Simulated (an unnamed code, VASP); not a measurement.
# Two plane-wave programs on Y

```xyz
2
Lattice="0.0000 3.5251 3.5251 3.5251 0.0000 3.5251 3.5251 3.5251 0.0000" Properties=species:S:1:pos:R:3 pbc="T T T"
Y     0.8813    0.8813    0.8813
Y     6.1689    6.1689    6.1689
```

Alike in both runs: task single point; functional PBE; k mesh 13 × 13 × 13; occupations fermi-dirac, width 0.05 eV; collinear spin.

```csv
,VASP,unnamed code
version,VASP 6.6.1,unnamed code
potentials or method,"VASP PAW PBE potentials, release 64 (Y_sv)","plane waves (420 eV) with PAW, scalar-relativistic"
plane-wave cutoff (eV),520,420
valence electrons in the cell,22,22
```

```tsv
	VASP	unnamed code	unnamed code less VASP
net moment per atom (μB)	0.00	0.00	0.000
```

The functional is the same, so the differences come from potentials, cutoffs and numerics. The unnamed code's warnings: seeded moment not kept.
